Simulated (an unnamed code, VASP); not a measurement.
BeTeS4: VASP beside the unnamed code

```
Be Te S
1.0
    -2.96001    2.96001    3.41752
     2.96001   -2.96001    3.41752
     2.96001    2.96001   -3.41752
Be Te S
1 1 4
Direct
  0.50000 0.50000 0.00000
  0.00000 0.00000 0.00000
  0.50000 0.50000 0.50000
  0.00000 0.00000 0.50000
  0.50000 0.00000 0.00000
  0.00000 0.50000 0.00000
```

Alike in both runs: functional PBE; k mesh 3 × 3 × 3; occupations gaussian, width 0.15 eV; no spin polarisation.

The unnamed code relaxed the structure, and its values are those at the end. VASP's run is a single point on that final structure, the one shown.

```csv
,VASP,unnamed code
version,VASP 6.6.1,unnamed code
potentials or method,"VASP PAW PBE potentials, release 64 (Be, Te, S)","scalar-relativistic, plane waves, PAW"
plane-wave cutoff (eV),600,420
valence electrons in the cell,32,42
```

VASP gave:

```
gap on the k mesh at the Fermi level (eV) : none
pressure (GPa)                            : -0.1
```

Question: What did the unnamed code give for the same quantities?

Answer: gap on the k mesh at the Fermi level (eV): none; pressure (GPa): 0.0.

A gap of «none» marks a metal or a gap that the smearing closes. The functional is the same, so the differences come from potentials, cutoffs and numerics. VASP's potentials hold 32 valence electrons a cell and the unnamed code's 42, so a difference there can come from the potentials and not from the codes.

The k mesh is coarse, so the values compare programs but aren't converged. Spin-orbit coupling is off throughout.

How long it took:

|  | VASP | unnamed code |
| --- | --- | --- |
| wall time | not given | 15 s |
| run on | 1 core | 1 thread |
| processor | Intel Xeon 8259CL | AMD EPYC 7R43 (Zen 3) |
| launch command | `mpirun -np 1 vasp_std > vasp.out` | `dft run input.yaml --threads 1 --pin off --max-ram 2560MiB --backend cpu --events-out ev --progress --plain --runs-dir out` |

Each time is that of a single run on a host shared with other jobs, which can slow it. The unnamed code's time covers its whole relaxation, of 6 steps. The unnamed code was a development build. These times show the scale of the cost.
